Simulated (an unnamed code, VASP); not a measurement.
## MgSe: VASP beside the unnamed code

INCAR

```
PREC = Accurate
ENCUT = 600
EDIFF = 1E-6
ISMEAR = -1
SIGMA = 0.02
LREAL = F
LASPH = T
NELM = 120
ALGO = Normal
ISIF = 2
LWAVE = F
LCHARG = T
GGA = PE
LELF = T
LVHAR = T
NBANDS = 11
GGA_COMPAT = F
```

File KPOINTS:

```
regular mesh
0
Gamma
  8 8 8
```

POSCAR

```
MgSe
1.0
    0.1389105638      2.9935103905      2.9935103905
    2.9935103905      0.1389105638      2.9935103905
    2.9935103905      2.9935103905      0.1389105638
Mg Se
1 1
Direct
    0.0043629483      0.0043629483      0.0043629483
    0.2456370517      0.2456370517      0.2456370517
```

Input for the unnamed code:

```yaml
crystal:
  lattice:
    - [0.1389105638, 2.9935103905, 2.9935103905]
    - [2.9935103905, 0.1389105638, 2.9935103905]
    - [2.9935103905, 2.9935103905, 0.1389105638]
  atoms:
    - { symbol: Mg, position: [0.0043629483, 0.0043629483, 0.0043629483] }
    - { symbol: Se, position: [0.2456370517, 0.2456370517, 0.2456370517] }
kpoints:
  mp_grid: { grid: [8, 8, 8] }
  band_path:
    path:
      - [0.0, 0.0, 0.0]
      - [-0.5, -0.5, 0.0]
      - [-0.375, -0.375, 0.25]
      - [-0.375, 0.0, 0.375]
      - [0.0, 0.0, 0.5]
      - [-0.5, -0.25, 0.25]
    npoints: 1
hamiltonian:
  xc: pbe
scf:
  occupations: { method: fermi_dirac, width: 0.02 }
  n_extra_bands: 4
output:
  forces: true
  stress: true
  eigenvalues: true
```

Change from the starting cell: epitaxial_111 strain -4.0%.

Alike in both runs: task single point; functional PBE; k mesh 8 × 8 × 8; occupations fermi-dirac, width 0.02 eV; no spin polarisation.

|  | VASP | unnamed code |
| --- | --- | --- |
| version | VASP 6.6.1 | unnamed code |
| potentials or method | VASP PAW PBE potentials, release 64 (Mg, Se) | plane waves, PAW |
| plane-wave cutoff (eV) | 600 | 420 |
| valence electrons in the cell | 8 | 26 |

VASP gave:

| Quantity | Value |
| --- | --- |
| gap on the k mesh at the Fermi level (eV) | 2.60 |
| pressure (GPa) | 3.8 |
| traceless stress, the component that is largest in VASP (GPa) | -1.24 |
| rms of the force components (eV/Å) | 0.015 |

Question: What did the unnamed code give for the same quantities?

Answer: gap on the k mesh at the Fermi level (eV): 2.61; pressure (GPa): 3.8; traceless stress, the component that is largest in VASP (GPa): -1.23; rms of the force components (eV/Å): 0.016.

Atom by atom the forces differ by 0.000 eV/Å (rms over components). The functional is the same, so the differences come from potentials, cutoffs and numerics. VASP's potentials hold 8 valence electrons a cell and the unnamed code's 26, so a difference there can come from the potentials and not from the codes.

Time and hardware:

|  | VASP | unnamed code |
| --- | --- | --- |
| wall time | not given | 2 s |
| run on | 1 core | 2 threads |
| processor | Intel Xeon 6975P-C (Granite Rapids) | AMD EPYC 7R13 (Zen 3) |
| launch command | `mpirun -np 1 vasp_std > vasp.out` | `dft run input.yaml --threads 2 --pin off --max-ram 20275MiB --backend cpu --events-out ev --progress --plain --runs-dir out` |

Each time is that of a single run on a shared host, so it is rough. A time includes anything else that the run computed. The unnamed code was a development build.
